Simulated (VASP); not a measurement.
# HfC (F-43m) in VASP: notebook

Runs on HfC. Level: PBE. Tasks: single point.

Everything below comes from runs of VASP 6.6.1. Logs are shortened: lines on timing, memory, paths and dates and some standing lists are left out, and cuts for length are marked.

### Step 1. The cell of the first run

It takes space group F-43m (No. 216, cubic). Conventional cell: a = 5.046 Å, b = 5.046 Å, c = 5.046 Å, α = 90.00°, β = 90.00°, γ = 90.00°. Hf (site symmetry -43m) has 4 C at 2.19 Å within 2.9 Å. Within 2.9 Å of C (site symmetry -43m) lie 4 Hf at 2.19 Å.

### Step 2. Single point, PBE (16.06 Å³/atom)

INCAR reads:

```
  PREC = Accurate
  ENCUT = 600
  EDIFF = 1E-6
  ISMEAR = 0
  SIGMA = 0.05
  LREAL = False
  LASPH = True
  NELM = 120
  ALGO = Normal
  ISIF = 2
  LWAVE = False
  LCHARG = False
  GGA = PE
  NBANDS = 14
  GGA_COMPAT = False
```

KPOINTS reads:

```
Automatic mesh
0
Gamma
  12 12 12
```

POSCAR reads:

```
HfC
1.0
    0.0000000000      2.5230334103      2.5230334103
    2.5230334103      0.0000000000      2.5230334103
    2.5230334103      2.5230334103      0.0000000000
Hf C
1 1
Direct
    0.0000000000      0.0000000000      0.0000000000
    0.2500000000      0.2500000000      0.2500000000
```

Potentials or basis: VASP PAW PBE potentials, release 64 (Hf_pv, C).

Launch:

```
$ cat potpaw_PBE.64/Hf_pv/POTCAR potpaw_PBE.64/C/POTCAR > POTCAR
$ mpirun -np 1 vasp_std > vasp.out
```

OUTCAR:

```text
PREC = Accurate
   ENCUT = 600
   EDIFF = 1E-6
   ISMEAR = 0
   LREAL = False
   LASPH = True
   NELM = 120
   ISIF = 2
   GGA = PE

 ion  position               nearest neighbor table
   1  0.000  0.000  0.000-   2 2.19   2 2.19   2 2.19   2 2.19
   2  0.250  0.250  0.250-   1 2.19   1 2.19   1 2.19   1 2.19

  LATTYP: Found a face centered cubic cell.
 ALAT       =     5.0460668206

  Lattice vectors:

 A1 = (   0.0000000000,   2.5230334103,   2.5230334103)
 A2 = (   2.5230334103,   0.0000000000,   2.5230334103)
 A3 = (   2.5230334103,   2.5230334103,   0.0000000000)

Analysis of symmetry for initial positions (statically):
=====================================================================
 Subroutine PRICEL returns:
 Original cell was already a primitive cell.

 Routine SETGRP: Setting up the symmetry group for a
 face centered cubic supercell.

 Subroutine GETGRP returns: Found 24 space group operations
 (whereof 24 operations were pure point group operations)
 out of a pool of 48 trial point group operations.

The static configuration has the point symmetry T_d .

Analysis of symmetry for dynamics (positions and initial velocities):
=====================================================================
 Subroutine PRICEL returns:
 Original cell was already a primitive cell.

 Routine SETGRP: Setting up the symmetry group for a
 face centered cubic supercell.

 Subroutine GETGRP returns: Found 24 space group operations
 (whereof 24 operations were pure point group operations)
 out of a pool of 48 trial point group operations.

The dynamic configuration has the point symmetry T_d .

 Subroutine INISYM returns: Found 24 space group operations
 (whereof 24 operations are pure point group operations),
 and found     1 'primitive' translations

----------------------------------------------------------------------------------------

                                     Primitive cell

  volume of cell :      32.1217

  direct lattice vectors                    reciprocal lattice vectors
     0.000000000  2.523033410  2.523033410    -0.198174149  0.198174149  0.198174149
     2.523033410  0.000000000  2.523033410     0.198174149 -0.198174149  0.198174149
     2.523033410  2.523033410  0.000000000     0.198174149  0.198174149 -0.198174149

  length of vectors
     3.568108067  3.568108067  3.568108067     0.343247696  0.343247696  0.343247696

  position of ions in fractional coordinates (direct lattice)
     0.000000000  0.000000000  0.000000000
     0.250000000  0.250000000  0.250000000

  ion indices of the primitive-cell ions
   primitive index   ion index
[... 87 lines left out ...]
   EMIN   =  10.00;   EMAX   =-10.00  energy-range for DOS
   EFERMI =   0.00;   METHOD = LEGACY
   ISMEAR =     0;   SIGMA  =   0.05  broadening in eV -4-tet -1-fermi 0-gaus
   EFERMI_NEDOS =   21; number of points for ismear=-14 and -15
   IALGO  =     38    algorithm
   IMIX   =      4    mixing-type and parameters
     AMIX     =   0.40;   BMIX     =  1.00
     AMIX_MAG =   1.60;   BMIX_MAG =  1.00
  volume/ion in A,a.u.               =      16.06       108.38
  Fermi-wavevector in a.u.,A,eV,Ry     =   1.241227  2.345579 20.961737  1.540644
  Thomas-Fermi vector in A             =   2.375634
   LORBIT       =      0    0 simple, 1 ext, 2 COOP (PROOUT), +10 PAW based schemes
   GGA     = PE    functional components
   LHFCALC =     F    Hartree Fock is set to
   AEXX    =    0.0000 exact exchange contribution
   IVDW    =     0    specifies the selected vdW correction
   LEPSILON=     F    determine dielectric tensor
   LRPA    =     F    only Hartree local field effects (RPA)
 non-spin polarized calculation
 Gauss-broadening in eV      SIGMA  =   0.05
  energy-cutoff  :      600.00
  volume of cell :       32.12
 maximum number of plane-waves:      1090
 NGX is ok and might be reduce to    30

 number of electron      14.0000001 magnetization

 Free energy of the ion-electron system (eV)
  ---------------------------------------------------
  ext. energy  EPLUGINS =         0.00000000
  ---------------------------------------------------
  free energy    TOTEN  =       -19.75733991 eV

  energy without entropy =      -19.75733987  energy(sigma->0) =      -19.75733989

 E-fermi :   3.7988     XC(G=0): -10.8000

 val. band max:        3.6504890031   @ k =  -0.2500   0.5000   0.2500
 cond. band min:       3.9452679872   @ k =  -0.2500   0.5000   0.2500
 fundamental gap:      0.2947789842
 Fermi energy:         3.7987687339

 k-point     1 :       0.0000    0.0000    0.0000
  band No.  band energies     occupation
      1     -26.0097      2.00000
      2     -26.0097      2.00000
      3     -26.0097      2.00000
      4      -6.9694      2.00000
      5       1.4024      2.00000
      6       1.4024      2.00000
      7       1.4024      2.00000
      8       6.8900      0.00000
      9       7.2461      0.00000
     10       7.2461      0.00000
     11      12.7600      0.00000
     12      12.7601      0.00000
     13      12.7601      0.00000
     14      17.3748      0.00000
[... 377 lines left out ...]
      1     -26.2969      2.00000
      2     -26.1114      2.00000
      3     -26.0670      2.00000
      4      -5.1257      2.00000
      5       0.8568      2.00000
      6       1.6436      2.00000
      7       2.3126      2.00000
      8       6.3465      0.00000
      9       7.4216      0.00000
     10       8.1706      0.00000
     11      11.1476      0.00000
     12      11.3261      0.00000
     13      11.7759      0.00000
     14      15.7086      0.00000

 [... further k-points ...]

------------------------ aborting loop because EDIFF is reached ----------------------------------------

  FORCE on cell =-STRESS in cart. coord.  units (eV):
  Direction    XX          YY          ZZ          XY          YZ          ZX
  --------------------------------------------------------------------------------------
  -------------------------------------------------------------------------------------
  Total       -0.1229191     -0.1229191     -0.1229191      0.0000000      0.0000000      0.0000000
  in kB       -6.1309972     -6.1309972     -6.1309972      0.0000000      0.0000000      0.0000000
  external PRESSURE =      -6.1309972 kB  Pullay stress =       0.0000000 kB

 VOLUME and BASIS-vectors are now :
 -----------------------------------------------------------------------------
  energy-cutoff  :      600.00
  volume of cell :       32.12
      direct lattice vectors                 reciprocal lattice vectors
     0.000000000  2.523033410  2.523033410    -0.198174149  0.198174149  0.198174149
     2.523033410  0.000000000  2.523033410     0.198174149 -0.198174149  0.198174149
     2.523033410  2.523033410  0.000000000     0.198174149  0.198174149 -0.198174149

 POSITION                                       TOTAL-FORCE (eV/Angst)
 -----------------------------------------------------------------------------------
      0.00000      0.00000      0.00000        -0.000000     -0.000000     -0.000000
      1.26152      1.26152      1.26152         0.000000      0.000000      0.000000
 -----------------------------------------------------------------------------------
    total drift:                                0.000000      0.000000      0.000000

  FREE ENERGIE OF THE ION-ELECTRON SYSTEM (eV)
  ---------------------------------------------------
  free  energy   TOTEN  =       -19.7573399067 eV

  energy  without entropy=      -19.7573398694  energy(sigma->0) =      -19.75733989
```

stdout:

```text
POSCAR found type information on POSCAR HfC
 POSCAR found :  2 types and       2 ions
 scaLAPACK will be used
 LDA part: xc-table for (Slater+PW92), standard interpolation
 POSCAR, INCAR and KPOINTS ok, starting setup
 FFT: planning ... GRIDC
 FFT: planning ... GRID_SOFT
 FFT: planning ... GRID
 WAVECAR not read
 entering main loop
```

Run time: 25 s. Hardware: 1 thread of Intel Xeon 8481C, shared host; peak memory 0.2 GiB.

Results:

* Free energy: -19.7573 eV
* Pressure: -0.6 GPa
* Band gap on the k mesh: 0.29 eV

Caveat: spin-orbit coupling is left out, which moves the levels of the heavy elements.

### Step 3. Single point, PBE

This run uses another cell than the first one, of 15.76 Å³/atom.

INCAR reads:

```
SYSTEM = HfC
PREC     = Accurate       ! precision mode
ENCUT    = 600            ! plane-wave cutoff, eV
EDIFF    = 1E-6           ! SCF threshold, eV
ISMEAR   = 0              ! smearing method
SIGMA    = 0.05           ! smearing width, eV
LREAL    = .FALSE.        ! projectors in reciprocal space
LASPH    = .TRUE.         ! aspherical terms in the spheres
NELM     = 120            ! most SCF steps
ALGO     = Normal         ! electronic algorithm
ISIF     = 2              ! what is computed and relaxed
LWAVE    = .FALSE.        ! write WAVECAR
LCHARG   = .FALSE.        ! write CHGCAR
GGA      = PE             ! functional
NBANDS   = 14             ! bands
GGA_COMPAT= .FALSE.
```

KPOINTS reads:

```
Automatic mesh
0
G
  12 12 12
  0 0 0
```

POSCAR reads:

```
HfC
1.0
    0.0000000000      2.5073167490      2.5073167490
    2.5073167490      0.0000000000      2.5073167490
    2.5073167490      2.5073167490      0.0000000000
Hf C
1 1
Direct
    0.0000000000      0.0000000000      0.0000000000
    0.2500000000      0.2500000000      0.2500000000
```

Potentials or basis: VASP PAW PBE potentials, release 64 (Hf_pv, C).

Launch:

```
$ cat potpaw_PBE.64/Hf_pv/POTCAR potpaw_PBE.64/C/POTCAR > POTCAR
$ mpirun -np 1 vasp_std > vasp.out
```

OUTCAR:

```text
SYSTEM = HfC
   PREC = Accurate
   ENCUT = 600
   EDIFF = 1E-6
   ISMEAR = 0
   LREAL = .FALSE.
   LASPH = .TRUE.
   NELM = 120
   ISIF = 2
   GGA = PE

 ion  position               nearest neighbor table
   1  0.000  0.000  0.000-   2 2.17   2 2.17   2 2.17   2 2.17
   2  0.250  0.250  0.250-   1 2.17   1 2.17   1 2.17   1 2.17

  LATTYP: Found a face centered cubic cell.
 ALAT       =     5.0146334980

  Lattice vectors:

 A1 = (   0.0000000000,   2.5073167490,   2.5073167490)
 A2 = (   2.5073167490,   0.0000000000,   2.5073167490)
 A3 = (   2.5073167490,   2.5073167490,   0.0000000000)

Analysis of symmetry for initial positions (statically):
=====================================================================
 Subroutine PRICEL returns:
 Original cell was already a primitive cell.

 Routine SETGRP: Setting up the symmetry group for a
 face centered cubic supercell.

 Subroutine GETGRP returns: Found 24 space group operations
 (whereof 24 operations were pure point group operations)
 out of a pool of 48 trial point group operations.

The static configuration has the point symmetry T_d .

Analysis of symmetry for dynamics (positions and initial velocities):
[... 176 lines left out ...]
      9       7.4237      0.00000
     10       7.4237      0.00000
     11      13.0113      0.00000
     12      13.0113      0.00000
     13      13.0113      0.00000
     14      17.5890      0.00000
[... 377 lines left out ...]
      1     -26.1208      2.00000
      2     -25.9204      2.00000
      3     -25.8724      2.00000
      4      -5.0312      2.00000
      5       0.9575      2.00000
      6       1.7242      2.00000
      7       2.4037      2.00000
      8       6.5075      0.00000
      9       7.6028      0.00000
     10       8.3774      0.00000
     11      11.4177      0.00000
     12      11.5968      0.00000
     13      12.0202      0.00000
     14      16.0250      0.00000

 [... further k-points ...]

------------------------ aborting loop because EDIFF is reached ----------------------------------------

  FORCE on cell =-STRESS in cart. coord.  units (eV):
  Direction    XX          YY          ZZ          XY          YZ          ZX
  --------------------------------------------------------------------------------------
  -------------------------------------------------------------------------------------
  Total        0.4786029      0.4786029      0.4786029     -0.0000000     -0.0000000     -0.0000000
  in kB       24.3236263     24.3236263     24.3236263     -0.0000000     -0.0000000     -0.0000000
  external PRESSURE =      24.3236263 kB  Pullay stress =       0.0000000 kB

 VOLUME and BASIS-vectors are now :
 -----------------------------------------------------------------------------
  energy-cutoff  :      600.00
  volume of cell :       31.53
      direct lattice vectors                 reciprocal lattice vectors
     0.000000000  2.507316749  2.507316749    -0.199416368  0.199416368  0.199416368
     2.507316749  0.000000000  2.507316749     0.199416368 -0.199416368  0.199416368
     2.507316749  2.507316749  0.000000000     0.199416368  0.199416368 -0.199416368

 POSITION                                       TOTAL-FORCE (eV/Angst)
 -----------------------------------------------------------------------------------
      0.00000      0.00000      0.00000         0.000000      0.000000      0.000000
      1.25366      1.25366      1.25366        -0.000000     -0.000000     -0.000000
 -----------------------------------------------------------------------------------
    total drift:                               -0.000000     -0.000000     -0.000000

  FREE ENERGIE OF THE ION-ELECTRON SYSTEM (eV)
  ---------------------------------------------------
  free  energy   TOTEN  =       -19.7536830109 eV

  energy  without entropy=      -19.7536828496  energy(sigma->0) =      -19.75368293
```

stdout:

```text
POSCAR found type information on POSCAR HfC
 POSCAR found :  2 types and       2 ions
 scaLAPACK will be used
 LDA part: xc-table for (Slater+PW92), standard interpolation
 POSCAR, INCAR and KPOINTS ok, starting setup
 FFT: planning ... GRIDC
 FFT: planning ... GRID_SOFT
 FFT: planning ... GRID
 WAVECAR not read
 entering main loop
```

It took 26 s on 1 thread of Intel Xeon 8481C, shared host; peak memory 0.19 GiB.

Results:

- Free energy: -19.7537 eV
- Pressure: 2.4 GPa
- Band gap on the k mesh: 0.27 eV

Caveat: spin-orbit coupling is left out, which moves the levels of the heavy elements. A k mesh can miss the band edges.
